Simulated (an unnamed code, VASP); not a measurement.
## One calculation of TePdS, two programs

The input INCAR:

```
SYSTEM = TePdS
ALGO     = Normal         ! electronic algorithm
DIPOL    = 0.5 0.5 0.298
EDIFF    = 1E-6           ! SCF threshold, eV
ENCUT    = 520            ! plane-wave cutoff, eV
GGA      = PE             ! functional
IDIPOL   = 3            
ISIF     = 2              ! what is computed and relaxed
ISMEAR   = -1             ! smearing method
LASPH    = .True.         ! aspherical terms in the spheres
LCHARG   = .True.         ! write CHGCAR
LDIPOL   = .True.       
LELF     = .True.         ! ELF
LREAL    = .False.        ! projectors in reciprocal space
LVACPOTAV= .True.       
LVHAR    = .True.       
LWAVE    = .False.        ! write WAVECAR
NBANDS   = 18             ! bands
NELM     = 60             ! most SCF steps
PREC     = Accurate       ! precision mode
SIGMA    = 0.02           ! smearing width, eV
```

KPOINTS

```
k-points
0
Gamma
  12 12 1
  0 0 0
```

The input POSCAR:

```
TePdS
1.0
    3.7621815167      0.0000000000      0.0000000000
   -1.8810907584      3.2581447671      0.0000000000
    0.0000000000      0.0000000000     30.1798613056
Pd S Te
1 1 1
Direct
    0.0000000000      0.0000000000      0.3011075238
    0.3333333333      0.6666666667      0.3405469110
    0.6666666667      0.3333333333      0.2529818834
```

Input for the unnamed code:

```yaml
crystal:
  lattice:
    - [3.7621815167, 0.0, 0.0]
    - [-1.8810907584, 3.2581447671, 0.0]
    - [0.0, 0.0, 30.1798613056]
  atoms:
    - { symbol: Pd, position: [0.0, 0.0, 0.3011075238] }
    - { symbol: S, position: [0.3333333333, 0.6666666667, 0.340546911] }
    - { symbol: Te, position: [0.6666666667, 0.3333333333, 0.2529818834] }
  periodic: [true, true, false]
kpoints:
  mp_grid: { grid: [12, 12, 1] }
  band_path:
    path:
      - [0, 0, 0]
      - [0.5, 0, 0]
      - [0.3333333333333, 0.3333333333333, 0]
      - [0, 0, 0]
    npoints: 10
hamiltonian:
  xc: pbe
scf:
  occupations: { method: fermi_dirac, width: 0.02 }
  n_extra_bands: 4
output:
  forces: true
  stress: true
  eigenvalues: true
```

Alike in both runs: task single point; functional PBE; k mesh 12 × 12 × 1; occupations fermi-dirac, width 0.02 eV; no spin polarisation.

|  | VASP | unnamed code |
| --- | --- | --- |
| version | VASP 6.6.1 | unnamed code |
| potentials or method | VASP PAW PBE potentials, release 64 (Pd, S, Te) | plane waves, PAW |
| plane-wave cutoff (eV) | 520 | 420 |
| valence electrons in the cell | 22 | 40 |

The unnamed code gave:

```
rms of the force components (eV/Å) : 0.084
```

Question: What did VASP give for the same quantities?

Answer: rms of the force components (eV/Å): 0.078.

Atom by atom the forces differ by 0.011 eV/Å (rms over components). VASP's potentials hold 22 valence electrons a cell and the unnamed code's 40, so a difference there can come from the potentials and not from the codes.

Neither program's run includes spin-orbit coupling.

How long it took:

- unnamed code: 8.1 s of wall time on 4 threads of an Intel Xeon Platinum 8259CL (Skylake/Cascade Lake), started by `dft run input.yaml --threads 4 --pin off --max-ram 5529MiB --backend cpu --events-out ev --progress --plain --runs-dir out`.

Each time is that of a single run on a host shared with other jobs, which can slow it. A run may also have computed things that aren't shown. The unnamed code was a development build.
